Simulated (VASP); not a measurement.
# BeTe in VASP: notebook, part 2 of 2

VASP 6.6.1.

## (3) Single point, PBE (biaxial xy strain +3.0%)

The input, INCAR:

```
SYSTEM = BeTe
PREC = Accurate
ENCUT = 520
EDIFF = 1E-7
ISMEAR = -1
SIGMA = 0.02
LREAL = .FALSE.
LASPH = .TRUE.
NELM = 60
ALGO = Normal
ISIF = 2
LWAVE = .FALSE.
LCHARG = .FALSE.
GGA = PE
NBANDS = 11
```

The input, KPOINTS:

```
Automatic mesh
0
G
  8 8 8
  0 0 0
```

The input, POSCAR:

```
BeTe
1.0
    0.0000000000      2.9134815623      2.8286228760
    2.9134815623      0.0000000000      2.8286228760
    2.9134815623      2.9134815623      0.0000000000
Be Te
1 1
Direct
    0.0000000000      0.0000000000      0.0000000000
    0.2500000000      0.2500000000      0.2500000000
```

Potentials or basis: VASP PAW PBE potentials, release 64 (Be, Te).

On the command line:

```
> cat potpaw_PBE.64/Be/POTCAR potpaw_PBE.64/Te/POTCAR > POTCAR
> mpirun -np 1 vasp_std > vasp.out
```

OUTCAR:

```text
SYSTEM = BeTe
   PREC = Accurate
   ENCUT = 520
   EDIFF = 1E-7
   ISMEAR = -1
   LREAL = .FALSE.
   LASPH = .TRUE.
   NELM = 60
   ISIF = 2
   GGA = PE

 ion  position               nearest neighbor table
   1  0.000  0.000  0.000-   2 2.50   2 2.50   2 2.50   2 2.50
   2  0.250  0.250  0.250-   1 2.50   1 2.50   1 2.50   1 2.50

  LATTYP: Found a body centered tetragonal cell.
 ALAT       =     4.1202851391
 C/A-ratio  =     1.3730228761

  Lattice vectors:

 A1 = (   0.0000000000,  -2.9134815623,  -2.8286228760)
 A2 = (   0.0000000000,   2.9134815623,  -2.8286228760)
 A3 = (   2.9134815623,   0.0000000000,   2.8286228760)

Analysis of symmetry for initial positions (statically):
=====================================================================
 Subroutine PRICEL returns:
 Original cell was already a primitive cell.

 Routine SETGRP: Setting up the symmetry group for a
 body centered tetragonal supercell.

 Subroutine GETGRP returns: Found  8 space group operations
 (whereof  8 operations were pure point group operations)
 out of a pool of 16 trial point group operations.

The static configuration has the point symmetry D_2d.

Analysis of symmetry for dynamics (positions and initial velocities):
=====================================================================
 Subroutine PRICEL returns:
 Original cell was already a primitive cell.

 Routine SETGRP: Setting up the symmetry group for a
 body centered tetragonal supercell.

 Subroutine GETGRP returns: Found  8 space group operations
 (whereof  8 operations were pure point group operations)
 out of a pool of 16 trial point group operations.

The dynamic configuration has the point symmetry D_2d.

 Subroutine INISYM returns: Found  8 space group operations
 (whereof  8 operations are pure point group operations),
 and found     1 'primitive' translations

----------------------------------------------------------------------------------------

                                     Primitive cell

  volume of cell :      48.0208

  direct lattice vectors                    reciprocal lattice vectors
     0.000000000  2.913481562  2.828622876    -0.171615982  0.171615982  0.176764462
     2.913481562  0.000000000  2.828622876     0.171615982 -0.171615982  0.176764462
     2.913481562  2.913481562  0.000000000     0.171615982  0.171615982 -0.176764462

  length of vectors
     4.060724343  4.060724343  4.120285139     0.300249506  0.300249506  0.300249506

  position of ions in fractional coordinates (direct lattice)
     0.000000000  0.000000000  0.000000000
     0.250000000  0.250000000  0.250000000

  ion indices of the primitive-cell ions
   primitive index   ion index
                 1           1
                 2           2

----------------------------------------------------------------------------------------

 KPOINTS: Automatic mesh

Automatic generation of k-mesh.
 Grid dimensions read from file:
 generate k-points for:    8    8    8

 Generating k-lattice:

  Cartesian coordinates                     Fractional coordinates (reciprocal lattice)
    -0.021451998  0.021451998  0.022095558     0.125000000  0.000000000  0.000000000
     0.021451998 -0.021451998  0.022095558     0.000000000  0.125000000  0.000000000
     0.021451998  0.021451998 -0.022095558     0.000000000  0.000000000  0.125000000

  Length of vectors
     0.037531188  0.037531188  0.037531188

  Shift w.r.t. Gamma in fractional coordinates (k-lattice)
     0.000000000  0.000000000  0.000000000

 Subroutine IBZKPT returns following result:
 ===========================================

 Found     59 irreducible k-points:

 Following reciprocal coordinates:
            Coordinates               Weight
  0.000000  0.000000  0.000000      1.000000
  0.125000  0.000000  0.000000      8.000000
  0.250000  0.000000  0.000000      8.000000
  0.375000  0.000000  0.000000      8.000000
  0.500000  0.000000  0.000000      4.000000
  0.125000  0.125000  0.000000      2.000000
[... 16 lines left out ...]
  0.250000  0.000000  0.125000     16.000000
  0.375000  0.000000  0.125000     16.000000
 [... further k-points ...]
   k-points           NKPTS =     59   k-points in BZ     NKDIM =     59   number of bands    NBANDS=     11
   number of dos      NEDOS =    301   number of ions     NIONS =      2
   total plane-waves  NPLWV =  28800
   dimension x,y,z NGX =    30 NGY =   30 NGZ =   32
   dimension x,y,z NGXF=    60 NGYF=   60 NGZF=   64
   ions per type =               1   1
   NGX,Y,Z   is equivalent  to a cutoff of  12.28, 12.28, 12.91 a.u.
   NGXF,Y,Z  is equivalent  to a cutoff of  24.56, 24.56, 25.82 a.u.
 SYSTEM =  BeTe
   PREC   = accura    normal or accurate (medium, high low for compatibility)
   ISTART =      0    job   : 0-new  1-cont  2-samecut
   ICHARG =      2    charge: 1-file 2-atom 10-const
   ISPIN  =      1    spin polarized calculation?
   LNONCOLLINEAR =      F non collinear calculations
   LSORBIT =      F    spin-orbit coupling
   LASPH  =      T    aspherical Exc in radial PAW
   ENCUT  =  520.0 eV  38.22 Ry    6.18 a.u.   7.55  7.55  7.66*2*pi/ulx,y,z
   NELM   =     60;   NELMIN=  2; NELMDL= -5     # of ELM steps
   EDIFF  = 0.1E-06   stopping-criterion for ELM
   LREAL  =      F    real-space projection
   EDIFFG = 0.1E-05   stopping-criterion for IOM
   NSW    =      0    number of steps for IOM
   IBRION =     -1    ionic relax: 0-MD 1-quasi-New 2-CG
   NFREE  =      0    steps in history (QN), initial steepest desc. (CG)
   ISIF   =      2    stress and relaxation
   ISYM   =      2    0-nonsym 1-usesym 2-fastsym
   POTIM  = 0.5000    time-step for ionic-motion
   TEBEG  =    0.0;   TEEND  =   0.0 temperature during run
   PSTRESS=    0.0 pullay stress
   NELECT =       8.0000    total number of electrons
   NUPDOWN=      -1.0000    fix difference up-down
   EMIN   =  10.00;   EMAX   =-10.00  energy-range for DOS
   EFERMI =   0.00;   METHOD = LEGACY
   ISMEAR =    -1;   SIGMA  =   0.02  broadening in eV -4-tet -1-fermi 0-gaus
   EFERMI_NEDOS =   21; number of points for ismear=-14 and -15
   IALGO  =     38    algorithm
   IMIX   =      4    mixing-type and parameters
     AMIX     =   0.40;   BMIX     =  1.00
     AMIX_MAG =   1.60;   BMIX_MAG =  1.00
  volume/ion in A,a.u.               =      24.01       162.03
  Fermi-wavevector in a.u.,A,eV,Ry     =   0.900800  1.702265 11.040316  0.811440
  Thomas-Fermi vector in A             =   2.023802
   LORBIT       =      0    0 simple, 1 ext, 2 COOP (PROOUT), +10 PAW based schemes
   GGA     = PE    functional components
   LHFCALC =     F    Hartree Fock is set to
   AEXX    =    0.0000 exact exchange contribution
   IVDW    =     0    specifies the selected vdW correction
   LEPSILON=     F    determine dielectric tensor
   LRPA    =     F    only Hartree local field effects (RPA)
 non-spin polarized calculation
  energy-cutoff  :      520.00
  volume of cell :       48.02
 maximum number of plane-waves:      1311
   NGX = 15   NGY = 15   NGZ = 15

 number of electron       8.0000000 magnetization

 Free energy of the ion-electron system (eV)
  ---------------------------------------------------
  ext. energy  EPLUGINS =         0.00000000
  ---------------------------------------------------
  free energy    TOTEN  =        -7.59773246 eV

  energy without entropy =       -7.59773246  energy(sigma->0) =       -7.59773246

 E-fermi :   4.8360     XC(G=0):  -8.7689

 val. band max:        4.4082725382   @ k =   0.0000   0.0000   0.0000
 cond. band min:       6.3396949824   @ k =   0.5000   0.5000   0.0000
 fundamental gap:      1.9314224443
 Fermi energy:         4.8360019016

 k-point     1 :       0.0000    0.0000    0.0000
  band No.  band energies     occupation
      1      -7.5265      2.00000
      2       4.2674      2.00000
      3       4.2674      2.00000
      4       4.4083      2.00000
      5       7.6169      0.00000
      6       7.9417      0.00000
      7       8.0016      0.00000
      8       8.0016      0.00000
      9      12.5194      0.00000
     10      14.1369      0.00000
     11      14.6518      0.00000
[... 309 lines left out ...]
 k-point    24 :       0.3750    0.0000    0.1250
  band No.  band energies     occupation
      1      -6.6404      2.00000
      2       0.2704      2.00000
      3       2.9084      2.00000
      4       3.1113      2.00000
      5       7.8124      0.00000
      6       8.7644      0.00000
      7       9.7655      0.00000
      8      10.7690      0.00000
      9      13.9323      0.00000
     10      14.0007      0.00000
     11      15.0205      0.00000

 [... further k-points ...]

------------------------ aborting loop because EDIFF is reached ----------------------------------------

  FORCE on cell =-STRESS in cart. coord.  units (eV):
  Direction    XX          YY          ZZ          XY          YZ          ZX
  --------------------------------------------------------------------------------------
  -------------------------------------------------------------------------------------
  Total       -0.9724592     -0.9724592     -0.4884448      0.0000000      0.0000000      0.0000000
  in kB      -32.4453453    -32.4453453    -16.2965804      0.0000000      0.0000000      0.0000000
  external PRESSURE =     -27.0624237 kB  Pullay stress =       0.0000000 kB

 VOLUME and BASIS-vectors are now :
 -----------------------------------------------------------------------------
  energy-cutoff  :      520.00
  volume of cell :       48.02
      direct lattice vectors                 reciprocal lattice vectors
     0.000000000  2.913481562  2.828622876    -0.171615982  0.171615982  0.176764462
     2.913481562  0.000000000  2.828622876     0.171615982 -0.171615982  0.176764462
     2.913481562  2.913481562  0.000000000     0.171615982  0.171615982 -0.176764462

 POSITION                                       TOTAL-FORCE (eV/Angst)
 -----------------------------------------------------------------------------------
      0.00000      0.00000      0.00000        -0.000000      0.000000      0.000000
      1.45674      1.45674      1.41431         0.000000     -0.000000     -0.000000
 -----------------------------------------------------------------------------------
    total drift:                                0.000000      0.000000      0.000000

  FREE ENERGIE OF THE ION-ELECTRON SYSTEM (eV)
  ---------------------------------------------------
  free  energy   TOTEN  =        -7.5977324553 eV

  energy  without entropy=       -7.5977324553  energy(sigma->0) =       -7.59773246
```

stdout:

```text
POSCAR found type information on POSCAR BeTe
 POSCAR found :  2 types and       2 ions
 scaLAPACK will be used
 LDA part: xc-table for (Slater+PW92), standard interpolation
 POSCAR, INCAR and KPOINTS ok, starting setup
 FFT: planning ... GRIDC
 FFT: planning ... GRID_SOFT
 FFT: planning ... GRID
 WAVECAR not read
 entering main loop
```

Run time: 26 s. Hardware: 1 thread of AMD EPYC 7R43 (Zen 3), shared host; peak memory 0.16 GiB.

What came out:

```yaml
Free_energy: -7.5977 eV
Pressure: -2.7 GPa
Band_gap_on_the_k_mesh: 1.93 eV, indirect (least direct gap 3.21 eV)
```

Stress tensor (GPa, compression positive):
```
-3.24  0.00  0.00
 0.00 -3.24  0.00
 0.00  0.00 -1.63
```

Levels at points of the mesh, in eV from the valence-band top:
```
           k point  band 1  band 2  band 3  band 4  band 5  band 6  band 7  band 8  band 9
(0.00, 0.00, 0.00)  -11.93   -0.14   -0.14    0.00    3.21    3.53    3.59    3.59    8.11
(0.50, 0.00, 0.00)  -10.76   -5.19   -1.22   -1.00    2.77    4.44    4.62    7.74   10.47
(0.50, 0.50, 0.00)  -10.28   -4.73   -2.60   -2.60    1.93    2.50    9.18    9.18   11.14
(0.50, 0.00, 0.50)  -10.37   -4.89   -2.44   -2.39    2.11    2.74    9.06    9.15   10.93
```

Caveat: the cell differs from its parent crystal (biaxial xy strain +3.0%); spin-orbit coupling is left out, which moves the levels of the heavy elements. A k mesh can miss the band edges.

## (4) Single point, PBE (shear xy strain -3.0%)

The input, INCAR:

```
  PREC = Accurate
  ENCUT = 520
  EDIFF = 1E-6
  ISMEAR = -1
  SIGMA = 0.02
  LREAL = F
  LASPH = T
  NELM = 100
  ALGO = Normal
  ISIF = 2
  LWAVE = F
  LCHARG = F
  GGA = PE
  NBANDS = 11
```

The input, KPOINTS:

```
regular mesh
0
Gamma
  8 8 8
```

The input, POSCAR:

```
BeTe
1.0
   -0.0428536366      2.8286228760      2.8286228760
    2.8286228760     -0.0428536366      2.8286228760
    2.7857692395      2.7857692395      0.0000000000
Be Te
1 1
Direct
   -0.0016618570     -0.0016618570      0.0016618570
    0.2516618570      0.2516618570      0.2483381430
```

On the command line:

```
> cat potpaw_PBE.64/Be/POTCAR potpaw_PBE.64/Te/POTCAR > POTCAR
> mpirun -np 1 vasp_std > vasp.out
```

Wall time 42 s (1 thread of AMD EPYC 7R43 (Zen 3), shared host); peak memory 0.17 GiB.

Results (log left out):

```
Free energy            : -7.6177 eV
Pressure               : 0.4 GPa
Largest force          : 0.009 eV/Å
Band gap on the k mesh : 1.84 eV, indirect (least direct gap 3.32 eV)
```

Forces in eV/Å, atoms in the order of the input:
```
Be   0.000  0.000 -0.009
Te   0.000  0.000  0.009
```

Stress tensor (GPa, compression positive):
```
0.39 1.53 0.00
1.53 0.39 0.00
0.00 0.00 0.33
```

Levels at points of the mesh, in eV from the valence-band top:
| k point | band 1 | band 2 | band 3 | band 4 | band 5 | band 6 | band 7 | band 8 | band 9 |
| --- | --- | --- | --- | --- | --- | --- | --- | --- | --- |
| (0.00, 0.00, 0.00) | -12.33 | -0.22 | -0.12 | 0.00 | 3.32 | 3.36 | 3.65 | 3.80 | 8.19 |
| (0.50, 0.00, 0.00) | -11.07 | -5.58 | -1.19 | -1.11 | 3.04 | 4.48 | 4.60 | 7.78 | 10.58 |
| (0.50, 0.50, 0.00) | -10.54 | -5.16 | -2.87 | -2.54 | 1.84 | 2.63 | 9.43 | 9.59 | 11.35 |
| (0.00, 0.00, 0.50) | -10.96 | -5.56 | -1.33 | -1.27 | 2.80 | 4.37 | 4.48 | 7.64 | 10.74 |
| (0.50, 0.00, 0.50) | -10.53 | -5.16 | -2.71 | -2.71 | 1.89 | 2.57 | 9.45 | 9.48 | 11.39 |

Caveat: the cell differs from its parent crystal (shear xy strain -3.0%); spin-orbit coupling is left out, which moves the levels of the heavy elements.

## (5) Single point, r2SCAN (uniaxial y strain +3.7%)

The input, POSCAR:

```
BeTe
1.0
    0.0000000000      2.9341305093      2.8286228760
    2.8286228760      0.0000000000      2.8286228760
    2.8286228760      2.9341305093      0.0000000000
Be Te
1 1
Direct
    0.0000000000      0.0000000000      0.0000000000
    0.2500000000      0.2500000000      0.2500000000
```

The input, INCAR.step1:

```
PREC     = Accurate       # precision mode
ENCUT    = 520            # plane-wave cutoff, eV
ISMEAR   = 0              # smearing method
SIGMA    = 0.01           # smearing width, eV
LREAL    = F              # projectors in reciprocal space
LASPH    = T              # aspherical terms in the spheres
NELM     = 100            # most SCF steps
NBANDS   = 11             # bands
GGA      = PE             # functional
ALGO     = Normal         # electronic algorithm
EDIFF    = 1E-4           # SCF threshold, eV
LWAVE    = T              # write WAVECAR
LCHARG   = F              # write CHGCAR
```

The input, INCAR.step2:

```
PREC     = Accurate       # precision mode
ENCUT    = 520            # plane-wave cutoff, eV
EDIFF    = 1E-7           # SCF threshold, eV
ISMEAR   = 0              # smearing method
SIGMA    = 0.01           # smearing width, eV
LREAL    = F              # projectors in reciprocal space
LASPH    = T              # aspherical terms in the spheres
NELM     = 100            # most SCF steps
ALGO     = Normal         # electronic algorithm
ISIF     = 2              # what is computed and relaxed
LWAVE    = F              # write WAVECAR
LCHARG   = F              # write CHGCAR
METAGGA  = R2SCAN         # meta-GGA
LMIXTAU  = T            
NBANDS   = 11             # bands
ISTART   = 1
```

The input, KPOINTS:

```
Automatic mesh
0
Gamma
  8 8 8
```

On the command line:

```
> cat potpaw_PBE.64/Be/POTCAR potpaw_PBE.64/Te/POTCAR > POTCAR
> cp INCAR.step1 INCAR
> mpirun -np 1 vasp_std > vasp.out
> cp INCAR.step2 INCAR
> mpirun -np 1 vasp_std > vasp.out
```

Wall time 2.7 min (1 thread of AMD EPYC 7R43 (Zen 3), shared host); peak memory 0.16 GiB.

The run converged. Its results:

```
Free energy            : -30.6674 eV
Pressure               : -1.9 GPa
Band gap on the k mesh : 2.31 eV, indirect (least direct gap 3.98 eV)
```

Stress tensor (GPa, compression positive):
```
-1.10  0.00  0.00
 0.00 -3.47  0.00
 0.00  0.00 -1.10
```

Levels at points of the mesh, in eV from the valence-band top:
```
           k point  band 1  band 2  band 3  band 4  band 5  band 6  band 7  band 8  band 9
(0.00, 0.00, 0.00)  -12.52   -0.21    0.00    0.00    3.98    3.98    4.04    4.05    8.88
(0.50, 0.00, 0.00)  -11.20   -5.51   -1.31   -1.00    3.30    4.91    5.09    8.41   11.37
(0.50, 0.50, 0.00)  -10.67   -5.07   -2.74   -2.67    2.31    2.89   10.04   10.22   12.13
(0.50, 0.00, 0.50)  -10.81   -5.27   -2.45   -2.45    2.56    3.19   10.14   10.14   11.96
```

Caveat: the cell differs from its parent crystal (uniaxial y strain +3.7%); the PAW data sets were made with another functional, which shifts forces and pressure a little; spin-orbit coupling is left out, which moves the levels of the heavy elements. A k mesh can miss the band edges.

## (6) The runs side by side

| level | cell | smearing | gap on the mesh (eV) | pressure (GPa) |
| --- | --- | --- | --- | --- |
| PBE | a = 4.076, b = 4.000 Å, angles 60.6, 58.8, 60.6°, 2 atoms | fermi-dirac 0.02 eV | 1.95 | -1.6 |
| PBE | a = 4.061, b = 4.061, c = 4.120 Å, angles 59.5, 59.5, 61.0°, 2 atoms | fermi-dirac 0.02 eV | 1.93 | -2.7 |
| PBE | a = 4.001, b = 4.001, c = 3.940 Å, angles 60.5, 60.5, 61.0°, 2 atoms | fermi-dirac 0.02 eV | 1.84 | 0.4 |
| r2SCAN | a = 4.076, b = 4.000 Å, angles 60.6, 58.8, 60.6°, 2 atoms | gaussian 0.01 eV | 2.31 | -1.9 |

Alike in all rows: task single point; potentials or basis VASP PAW PBE potentials, release 64 (Be, Te); no spin polarisation; k mesh 8 × 8 × 8; cutoff (eV) 520.

Caveats: spin-orbit coupling is left out, which moves the levels of the heavy elements; the PAW data sets were made with another functional, which shifts forces and pressure a little (some runs).

Absolute energies hang on the potentials; compare differences alone.
